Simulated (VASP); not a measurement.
Runs of VASP 6.6.1 on VN2. The structure is that of space group I4/mcm (No. 140), or close to it. The cells are those of the table. 

| level | potentials or basis | cell | k mesh | gap on the mesh (eV) | pressure (GPa) | largest force (eV/Å) |
| --- | --- | --- | --- | --- | --- | --- |
| PBE | VASP PAW PBE potentials, release 64 (V_sv, N) | a = 3.930 Å, angles 113.6, 113.6, 101.6°, 6 atoms | 12 × 12 × 12 | none | 0.6 | 0.05 |
| PBEsol | VASP PAW PBE potentials, release 64 (V_sv, N) | a = 3.888 Å, angles 113.7, 113.7, 101.4°, 6 atoms | 6 × 6 × 6 | none | 0.8 | 0.09 |
| r2SCAN | VASP PAW PBE potentials, release 64 (V_sv, N) | a = 3.905 Å, angles 113.3, 113.3, 102.0°, 6 atoms | 12 × 12 × 12 | none | 1.5 | 0.08 |
| PBEsol | VASP PAW PBE potentials, release 64 (V_sv, N) | a = 3.932 Å, angles 113.7, 113.7, 101.4°, 6 atoms | 12 × 12 × 12 | none | -10.9 | 0.38 |
| PBEsol | VASP PAW PBE potentials, release 64 (V_sv, N) | a = 3.887 Å, angles 113.5, 113.5, 101.6°, 6 atoms | 12 × 12 × 12 | none | 0.8 | 0.09 |
| LDA | VASP PAW LDA potentials, release 64 (V_sv, N) | a = 3.856 Å, angles 113.5, 113.5, 101.7°, 6 atoms | 12 × 12 × 12 | none | (a) | 0.16 |

Alike in all rows: task single point; no spin polarisation; cutoff (eV) 520; smearing gaussian 0.1 eV.

Question: Fill in the values left out.

Answer: (a) 1.8.

Caveats: the run has no spin polarisation; the PAW data sets were made with another functional, which shifts forces and pressure a little (at least some runs); the cell stands under tension (at least some runs).

A gap of «none» marks levels without a gap at the run's occupations.

Wall times with 6 atoms in the input: PBE single point, 1.8 min; PBEsol single point (3 runs), 38 s to 2 min each; LDA single point, 2 min; r2SCAN single point, 6.8 min. They ran on one MPI rank of AMD EPYC 9R45 (Zen 5) or Intel Xeon 6975P-C (Granite Rapids). Launch command: `mpirun -np 1 vasp_std > vasp.out`. This isn't a like-for-like benchmark. The hosts were shared with other jobs.
